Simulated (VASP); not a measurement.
# CuO (F-43m) in VASP: a series of runs

The runs below take CuO through single point, with PBE.

Everything below comes from runs of VASP 6.6.1. Logs are shortened: lines on timing, memory, paths and dates and some standing lists are left out, and cuts for length are marked.

## Step 1: The cell of the first run

Symmetry: F-43m, No. 216, cubic system. The conventional cell has a = 4.820 Å, b = 4.820 Å, c = 4.820 Å, α = 90.00°, β = 90.00°, γ = 90.00°. Within 2.8 Å of Cu (site symmetry -43m) lie 4 O at 2.09 Å. Within 2.8 Å of O (site symmetry -43m) lie 4 Cu at 2.09 Å.

## Step 2: Single point, PBE, collinear spin (Ag replaced by Cu, lengths x 0.963, strained)

Input file INCAR:

```
PREC     = Accurate       # precision mode
ENCUT    = 600            # plane-wave cutoff, eV
EDIFF    = 1E-6           # SCF threshold, eV
ISMEAR   = 0              # smearing method
SIGMA    = 0.1            # smearing width, eV
LREAL    = F              # projectors in reciprocal space
LASPH    = T              # aspherical terms in the spheres
NELM     = 200            # most SCF steps
ALGO     = Normal         # electronic algorithm
ISIF     = 2              # what is computed and relaxed
LWAVE    = F              # write WAVECAR
LCHARG   = F              # write CHGCAR
ISPIN    = 2              # spin polarisation
MAGMOM   = 1 0            # initial moments
LORBIT   = 11             # projections on sites
LMAXMIX  = 4              # l up to which the mixer works
GGA      = PE             # functional
NBANDS   = 20             # bands
GGA_COMPAT= F
```

Input file KPOINTS:

```
Automatic mesh
0
Gamma
  6 6 6
```

Input file POSCAR:

```
CuO
1.0
    0.0000000000      2.4097721054      2.4097721054
    2.4097721054      0.0000000000      2.4097721054
    2.4097721054      2.4097721054      0.0000000000
Cu O
1 1
Direct
    0.0000000000      0.0000000000      0.0000000000
    0.7500000000      0.7500000000      0.7500000000
```

Potentials or basis: VASP PAW PBE potentials, release 64 (Cu, O).

Command:

```console
$ cat potpaw_PBE.64/Cu/POTCAR potpaw_PBE.64/O/POTCAR > POTCAR
$ mpirun -np 1 vasp_std > vasp.out
```

OUTCAR:

```text
PREC = Accurate
   ENCUT = 600
   EDIFF = 1E-6
   ISMEAR = 0
   LREAL = F
   LASPH = T
   NELM = 200
   ISIF = 2
   ISPIN = 2
   LORBIT = 11
   GGA = PE

 ion  position               nearest neighbor table
   1  0.000  0.000  0.000-   2 2.09   2 2.09   2 2.09   2 2.09
   2  0.750  0.750  0.750-   1 2.09   1 2.09   1 2.09   1 2.09

  LATTYP: Found a face centered cubic cell.
 ALAT       =     4.8195442108

  Lattice vectors:

 A1 = (   0.0000000000,   2.4097721054,   2.4097721054)
 A2 = (   2.4097721054,   0.0000000000,   2.4097721054)
 A3 = (   2.4097721054,   2.4097721054,   0.0000000000)

Analysis of symmetry for initial positions (statically):
=====================================================================
 Subroutine PRICEL returns:
 Original cell was already a primitive cell.

 Routine SETGRP: Setting up the symmetry group for a
 face centered cubic supercell.

 Subroutine GETGRP returns: Found 24 space group operations
 (whereof 24 operations were pure point group operations)
 out of a pool of 48 trial point group operations.

The static configuration has the point symmetry T_d .

Analysis of symmetry for dynamics (positions and initial velocities):
=====================================================================
 Subroutine PRICEL returns:
 Original cell was already a primitive cell.

 Routine SETGRP: Setting up the symmetry group for a
 face centered cubic supercell.

 Subroutine GETGRP returns: Found 24 space group operations
 (whereof 24 operations were pure point group operations)
 out of a pool of 48 trial point group operations.

The dynamic configuration has the point symmetry T_d .

Analysis of structural, dynamic, and magnetic symmetry:
=====================================================================
 Subroutine PRICEL returns:
 Original cell was already a primitive cell.

 Routine SETGRP: Setting up the symmetry group for a
 face centered cubic supercell.

 Subroutine GETGRP returns: Found 24 space group operations
 (whereof 24 operations were pure point group operations)
 out of a pool of 48 trial point group operations.

The overall configuration has the point symmetry T_d .

 Subroutine INISYM returns: Found 24 space group operations
 (whereof 24 operations are pure point group operations),
 and found     1 'primitive' translations

----------------------------------------------------------------------------------------

                                     Primitive cell

  volume of cell :      27.9871

  direct lattice vectors                    reciprocal lattice vectors
     0.000000000  2.409772105  2.409772105    -0.207488500  0.207488500  0.207488500
     2.409772105  0.000000000  2.409772105     0.207488500 -0.207488500  0.207488500
     2.409772105  2.409772105  0.000000000     0.207488500  0.207488500 -0.207488500

  length of vectors
     3.407932394  3.407932394  3.407932394     0.359380624  0.359380624  0.359380624

  position of ions in fractional coordinates (direct lattice)
     0.000000000  0.000000000  0.000000000
     0.750000000  0.750000000  0.750000000

  ion indices of the primitive-cell ions
   primitive index   ion index
                 1           1
                 2           2

----------------------------------------------------------------------------------------

 KPOINTS: Automatic mesh

Automatic generation of k-mesh.
 Grid dimensions read from file:
 generate k-points for:    6    6    6

 Generating k-lattice:

  Cartesian coordinates                     Fractional coordinates (reciprocal lattice)
    -0.034581417  0.034581417  0.034581417     0.166666667  0.000000000  0.000000000
     0.034581417 -0.034581417  0.034581417     0.000000000  0.166666667  0.000000000
     0.034581417  0.034581417 -0.034581417     0.000000000  0.000000000  0.166666667

  Length of vectors
     0.059896771  0.059896771  0.059896771

  Shift w.r.t. Gamma in fractional coordinates (k-lattice)
     0.000000000  0.000000000  0.000000000

 Subroutine IBZKPT returns following result:
 ===========================================

 Found     16 irreducible k-points:

 Following reciprocal coordinates:
            Coordinates               Weight
  0.000000  0.000000  0.000000      1.000000
  0.166667  0.000000  0.000000      8.000000
  0.333333  0.000000  0.000000      8.000000
  0.500000  0.000000  0.000000      4.000000
  0.166667  0.166667  0.000000      6.000000
  0.333333  0.166667  0.000000     24.000000
[... 8 lines left out ...]
 -0.333333  0.333333  0.166667     24.000000
 -0.333333  0.500000  0.166667     12.000000
   k-points           NKPTS =     16   k-points in BZ     NKDIM =     16   number of bands    NBANDS=     20
   number of dos      NEDOS =    301   number of ions     NIONS =      2
   total plane-waves  NPLWV =  21952
   dimension x,y,z NGX =    28 NGY =   28 NGZ =   28
   dimension x,y,z NGXF=    56 NGYF=   56 NGZF=   56
   ions per type =               1   1
   NGX,Y,Z   is equivalent  to a cutoff of  13.66, 13.66, 13.66 a.u.
   NGXF,Y,Z  is equivalent  to a cutoff of  27.32, 27.32, 27.32 a.u.
 SYSTEM =  unknown system
   PREC   = accura    normal or accurate (medium, high low for compatibility)
   ISTART =      0    job   : 0-new  1-cont  2-samecut
   ICHARG =      2    charge: 1-file 2-atom 10-const
   ISPIN  =      2    spin polarized calculation?
   LNONCOLLINEAR =      F non collinear calculations
   LSORBIT =      F    spin-orbit coupling
   LASPH  =      T    aspherical Exc in radial PAW
   ENCUT  =  600.0 eV  44.10 Ry    6.64 a.u.   6.81  6.81  6.81*2*pi/ulx,y,z
   NELM   =    200;   NELMIN=  2; NELMDL= -5     # of ELM steps
   EDIFF  = 0.1E-05   stopping-criterion for ELM
   LREAL  =      F    real-space projection
   EDIFFG = 0.1E-04   stopping-criterion for IOM
   NSW    =      0    number of steps for IOM
   IBRION =     -1    ionic relax: 0-MD 1-quasi-New 2-CG
   NFREE  =      0    steps in history (QN), initial steepest desc. (CG)
   ISIF   =      2    stress and relaxation
   ISYM   =      2    0-nonsym 1-usesym 2-fastsym
   POTIM  = 0.5000    time-step for ionic-motion
   TEBEG  =    0.0;   TEEND  =   0.0 temperature during run
   PSTRESS=    0.0 pullay stress
   NELECT =      17.0000    total number of electrons
   NUPDOWN=      -1.0000    fix difference up-down
   EMIN   =  10.00;   EMAX   =-10.00  energy-range for DOS
   EFERMI =   0.00;   METHOD = LEGACY
   ISMEAR =     0;   SIGMA  =   0.10  broadening in eV -4-tet -1-fermi 0-gaus
   EFERMI_NEDOS =   21; number of points for ismear=-14 and -15
   IALGO  =     38    algorithm
   IMIX   =      4    mixing-type and parameters
     AMIX     =   0.40;   BMIX     =  1.00
     AMIX_MAG =   1.60;   BMIX_MAG =  1.00
  volume/ion in A,a.u.               =      13.99        94.43
  Fermi-wavevector in a.u.,A,eV,Ry     =   1.386453  2.620016 26.153827  1.922252
  Thomas-Fermi vector in A             =   2.510767
   LORBIT       =     11    0 simple, 1 ext, 2 COOP (PROOUT), +10 PAW based schemes
   GGA     = PE    functional components
   LHFCALC =     F    Hartree Fock is set to
   AEXX    =    0.0000 exact exchange contribution
   IVDW    =     0    specifies the selected vdW correction
   LEPSILON=     F    determine dielectric tensor
   LRPA    =     F    only Hartree local field effects (RPA)
 spin polarized calculation
 Gauss-broadening in eV      SIGMA  =   0.10
  energy-cutoff  :      600.00
  volume of cell :       27.99
 maximum number of plane-waves:       941
   NGX = 13   NGY = 13   NGZ = 13

 number of electron      16.9999995 magnetization       0.7026838

 Free energy of the ion-electron system (eV)
  ---------------------------------------------------
  ext. energy  EPLUGINS =         0.00000000
  ---------------------------------------------------
  free energy    TOTEN  =        -9.28814809 eV

  energy without entropy =       -9.27617495  energy(sigma->0) =       -9.28216152

 E-fermi :   2.0840     XC(G=0): -10.0304

 val. band max:        2.0679898895   @ k =   0.1667   0.0000   0.0000
 cond. band min:       2.0849508785   @ k =   0.5000   0.1667   0.0000
 fundamental gap:      0.0169609890
 Fermi energy:         2.0839644827

 spin component 1

 k-point     1 :       0.0000    0.0000    0.0000
  band No.  band energies     occupation
      1     -15.7587      1.00000
      2      -1.9694      1.00000
      3      -1.9694      1.00000
      4      -1.9694      1.00000
      5       0.2213      1.00000
      6       0.2213      1.00000
[... 12 lines left out ...]
     19      23.4012      0.00000
     20      24.4008      0.00000
[... 323 lines left out ...]
 k-point    16 :      -0.3333    0.5000    0.1667
  band No.  band energies     occupation
      1     -15.2220      1.00000
      2      -2.5008      1.00000
      3      -1.7294      1.00000
      4      -1.3690      1.00000
      5       0.0787      1.00000
      6       0.1689      1.00000
[... 12 lines left out ...]
     19      30.6684      0.00000
     20      32.5936      0.00000
 Fermi energy:         2.0839644827

 spin component 2

 k-point     1 :       0.0000    0.0000    0.0000
  band No.  band energies     occupation
      1     -15.3313      1.00000
      2      -1.5315      1.00000
      3      -1.5315      1.00000
      4      -1.5315      1.00000
      5       0.5245      1.00000
      6       0.5245      1.00000
[... 12 lines left out ...]
     19      23.4710      0.00000
     20      24.3619      0.00000
[... 323 lines left out ...]
 k-point    16 :      -0.3333    0.5000    0.1667
  band No.  band energies     occupation
      1     -14.7618      1.00000
      2      -2.1957      1.00000
      3      -1.3687      1.00000
      4      -0.9579      1.00000
      5       0.5556      1.00000
      6       0.5870      1.00000
[... 12 lines left out ...]
     19      30.7017      0.00000
     20      32.6329      0.00000

------------------------ aborting loop because EDIFF is reached ----------------------------------------

  FORCE on cell =-STRESS in cart. coord.  units (eV):
  Direction    XX          YY          ZZ          XY          YZ          ZX
  --------------------------------------------------------------------------------------
  -------------------------------------------------------------------------------------
  Total       -2.7966793     -2.7966793     -2.7966793      0.0000000     -0.0000000      0.0000000
  in kB     -160.1014757   -160.1014757   -160.1014757      0.0000000     -0.0000000      0.0000000
  external PRESSURE =    -160.1014757 kB  Pullay stress =       0.0000000 kB

 VOLUME and BASIS-vectors are now :
 -----------------------------------------------------------------------------
  energy-cutoff  :      600.00
  volume of cell :       27.99
      direct lattice vectors                 reciprocal lattice vectors
     0.000000000  2.409772105  2.409772105    -0.207488500  0.207488500  0.207488500
     2.409772105  0.000000000  2.409772105     0.207488500 -0.207488500  0.207488500
     2.409772105  2.409772105  0.000000000     0.207488500  0.207488500 -0.207488500

 POSITION                                       TOTAL-FORCE (eV/Angst)
 -----------------------------------------------------------------------------------
      0.00000      0.00000      0.00000        -0.000000     -0.000000     -0.000000
      3.61466      3.61466      3.61466         0.000000      0.000000      0.000000
 -----------------------------------------------------------------------------------
    total drift:                               -0.000000     -0.000000     -0.000000

  FREE ENERGIE OF THE ION-ELECTRON SYSTEM (eV)
  ---------------------------------------------------
  free  energy   TOTEN  =        -9.2881480884 eV

  energy  without entropy=       -9.2761749533  energy(sigma->0) =       -9.28216152

 total charge

# of ion       s       p       d       tot
------------------------------------------
    1        0.303   0.274   9.095   9.672
    2        1.562   3.297   0.000   4.859
--------------------------------------------------
tot          1.865   3.572   9.095  14.532

 magnetization (x)

# of ion       s       p       d       tot
------------------------------------------
    1       -0.005   0.009   0.416   0.419
    2        0.005   0.246   0.000   0.251
--------------------------------------------------
tot          0.000   0.254   0.416   0.670
```

It took 21 s on 1 thread of Intel Xeon Platinum 8375C at 2.90GHz (Ice Lake), shared host; peak memory 0.17 GiB.

What came out:

```
Free energy                                           : -9.2881 eV
Pressure                                              : -16.0 GPa
Net moment                                            : 0.70 μB per cell
Site moments                                          : Cu +0.42; O +0.25 μB
Valence electrons inside the program's atomic spheres : Cu 9.67; O 4.86
```

Caveat: the k points lie up to 0.38 Å⁻¹ apart; the cell differs from its parent crystal (Ag replaced by Cu, lengths x 0.963, strained); a cell with one magnetic atom can't hold antiferromagnetic order, which such compounds often take; semilocal functionals often make such compounds metallic where correlation or magnetic order opens a gap, which also shifts bond lengths.

## Step 3: Single point, PBE, collinear spin, ferromagnetic start (Ag replaced by Cu, lengths x 0.963, strained)

Input file INCAR:

```
SYSTEM = CuO
PREC = Accurate ; ENCUT = 600
EDIFF = 1E-6 ; ISMEAR = 0
SIGMA = 0.1 ; LREAL = .FALSE.
LASPH = .TRUE. ; NELM = 200
ALGO = Normal ; ISIF = 2
LWAVE = .FALSE. ; LCHARG = .FALSE.
ISPIN = 2 ; MAGMOM = 0.47 0.29
LORBIT = 11 ; LMAXMIX = 4
GGA = PE ; NBANDS = 20
GGA_COMPAT = .FALSE.
```

Input file KPOINTS:

```
regular mesh
0
G
  16 16 16
  0 0 0
```

POSCAR is that of step 2.

Potentials or basis: VASP PAW PBE potentials, release 64 (Cu, O).

Command:

```console
$ cat potpaw_PBE.64/Cu/POTCAR potpaw_PBE.64/O/POTCAR > POTCAR
$ mpirun -np 1 vasp_std > vasp.out
```

OUTCAR:

```text
SYSTEM = CuO
   PREC = Accurate
   ENCUT = 600
   EDIFF = 1E-6
   ISMEAR = 0
   LREAL = .FALSE.
   LASPH = .TRUE.
   NELM = 200
   ISIF = 2
   ISPIN = 2
   LORBIT = 11
   GGA = PE

 ion  position               nearest neighbor table
   1  0.000  0.000  0.000-   2 2.09   2 2.09   2 2.09   2 2.09
   2  0.750  0.750  0.750-   1 2.09   1 2.09   1 2.09   1 2.09

  LATTYP: Found a face centered cubic cell.
 ALAT       =     4.8195442108

  Lattice vectors:

 A1 = (   0.0000000000,   2.4097721054,   2.4097721054)
 A2 = (   2.4097721054,   0.0000000000,   2.4097721054)
 A3 = (   2.4097721054,   2.4097721054,   0.0000000000)

[... 1317 lines left out ...]
 VOLUME and BASIS-vectors are now :
 -----------------------------------------------------------------------------
  energy-cutoff  :      600.00
  volume of cell :       27.99
      direct lattice vectors                 reciprocal lattice vectors
     0.000000000  2.409772105  2.409772105    -0.207488500  0.207488500  0.207488500
     2.409772105  0.000000000  2.409772105     0.207488500 -0.207488500  0.207488500
     2.409772105  2.409772105  0.000000000     0.207488500  0.207488500 -0.207488500

 POSITION                                       TOTAL-FORCE (eV/Angst)
 -----------------------------------------------------------------------------------
      0.00000      0.00000      0.00000         0.000000     -0.000000      0.000000
      3.61466      3.61466      3.61466        -0.000000      0.000000     -0.000000
 -----------------------------------------------------------------------------------
    total drift:                               -0.000000     -0.000000     -0.000000

  FREE ENERGIE OF THE ION-ELECTRON SYSTEM (eV)
  ---------------------------------------------------
  free  energy   TOTEN  =        -9.2863672284 eV

  energy  without entropy=       -9.2737352754  energy(sigma->0) =       -9.28005125

 total charge

# of ion       s       p       d       tot
------------------------------------------
    1        0.303   0.274   9.095   9.673
    2        1.562   3.297   0.000   4.859
--------------------------------------------------
tot          1.865   3.571   9.095  14.532

 magnetization (x)

# of ion       s       p       d       tot
------------------------------------------
    1       -0.005   0.008   0.406   0.409
    2        0.005   0.243   0.000   0.248
--------------------------------------------------
tot         -0.000   0.251   0.406   0.657
```

OSZICAR:

```text
N       E                     dE             d eps       ncg     rms          rms(c)
DAV:   1     0.114401785330E+03    0.11440E+03   -0.84187E+03 12860   0.127E+03
DAV:   2    -0.268153540608E+01   -0.11708E+03   -0.10157E+03 12008   0.275E+02
DAV:   3    -0.123454322719E+02   -0.96639E+01   -0.89667E+01 13408   0.733E+01
DAV:   4    -0.124953499908E+02   -0.14992E+00   -0.14943E+00 13280   0.911E+00
DAV:   5    -0.124973256593E+02   -0.19757E-02   -0.19756E-02 13400   0.111E+00    0.132E+01
DAV:   6    -0.117912305162E+02    0.70610E+00   -0.19276E+01 15092   0.948E+01    0.152E+01
DAV:   7    -0.928477976896E+01    0.25065E+01   -0.67023E+00 15100   0.671E+01    0.166E+00
DAV:   8    -0.929850959183E+01   -0.13730E-01   -0.41411E-01 12464   0.432E+00    0.863E-01
DAV:   9    -0.928663530403E+01    0.11874E-01   -0.24706E-02 16592   0.210E+00    0.420E-01
DAV:  10    -0.928610154852E+01    0.53376E-03   -0.27704E-03 17908   0.760E-01    0.149E-01
DAV:  11    -0.928626965467E+01   -0.16811E-03   -0.91900E-04 15164   0.297E-01    0.616E-02
DAV:  12    -0.928629502888E+01   -0.25374E-04   -0.37273E-05 17564   0.767E-02    0.437E-02
DAV:  13    -0.928636650349E+01   -0.71475E-04   -0.12166E-04 13628   0.127E-01    0.165E-02
DAV:  14    -0.928636722843E+01   -0.72494E-06   -0.78918E-06 14908   0.260E-02
   1 F= -.92863672E+01 E0= -.92800513E+01  d E =-.126320E-01  mag=     0.6893
```

Run time: 2.9 min. Hardware: 1 thread of Intel Xeon Platinum 8375C at 2.90GHz (Ice Lake), shared host; peak memory 0.28 GiB.

What came out:

- Free energy: -9.2864 eV
- Pressure: -16.0 GPa
- Net moment: 0.69 μB per cell
- Site moments: Cu +0.41; O +0.25 μB
- Valence electrons inside the program's atomic spheres: Cu 9.67; O 4.86

Caveat: the cell differs from its parent crystal (Ag replaced by Cu, lengths x 0.963, strained); the cell stands under tension; a cell with one magnetic atom can't hold antiferromagnetic order, which such compounds often take; semilocal functionals often make such compounds metallic where correlation or magnetic order opens a gap, which also shifts bond lengths.
